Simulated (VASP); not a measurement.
Wanted: the native input for a VASP 6.6.1 run.

| Property | Result |
| --- | --- |
| Task | relaxation of cell and atoms |
| Functional | revPBE |
| Potentials or basis | VASP PAW PBE potentials, release 64 (Co) |
| Cutoff | 600 eV |
| k mesh | 14 × 14 × 14 |
| Occupations | fermi-dirac, width 0.1 eV |
| Spin | no spin polarisation |
| Dipole correction | no |
| Further INCAR settings | ALGO = Normal; EDIFF = 1e-06; IBRION = 2; EDIFFG = -0.01; NSW = 80; ISIF = 3 |

The structure of Co lies in POSCAR:

```
Co
1.0
    2.2868488050      0.0000000000      0.0000000000
    0.0000000000      2.2868488050      0.0000000000
    0.0000000000      0.0000000000      2.2868488050
Co
1
Direct
    0.0000000000      0.0000000000      0.0000000000
```

The input as run:

INCAR

```
PREC     = Accurate       # precision mode
ENCUT    = 600            # plane-wave cutoff, eV
EDIFF    = 1E-6           # SCF threshold, eV
ISMEAR   = -1             # smearing method
SIGMA    = 0.1            # smearing width, eV
LREAL    = F              # projectors in reciprocal space
LASPH    = T              # aspherical terms in the spheres
NELM     = 80             # most SCF steps
ALGO     = Normal         # electronic algorithm
ISIF     = 3              # what is computed and relaxed
LWAVE    = F              # write WAVECAR
LCHARG   = F              # write CHGCAR
GGA      = RE             # functional
IBRION   = 2              # ionic algorithm
NSW      = 80             # ionic steps
EDIFFG   = -0.01          # ionic threshold
```

KPOINTS

```
Automatic mesh
0
Gamma
  14 14 14
```

Potentials or basis: VASP PAW PBE potentials, release 64 (Co).

The run is started by

```console
$ cat potpaw_PBE.64/Co/POTCAR > POTCAR
$ mpirun -np 1 vasp_std > vasp.out
```

Results of the run:

| Property | Result |
| --- | --- |
| Relaxed volume | 12.11 Å³/atom |
| Relaxed cell | a = 2.297 Å, b = 2.297 Å, c = 2.297 Å, α = 90.00°, β = 90.00°, γ = 90.00° |
| Space group after relaxing (to 0.05 Å) | Pm-3m (No. 221) |
| Energy gained by relaxing | 1.0 meV/atom |
| Ionic steps | 3 |
| Pressure after relaxing | 0.0 GPa |

Caveat: the PAW data sets were made with another functional, which shifts forces and pressure a little; the run has no spin polarisation.

Run time: 11 s on 1 thread of Intel(R) Xeon(R) 6975P-C (Granite Rapids) (shared host), peak memory 0.13 GiB.
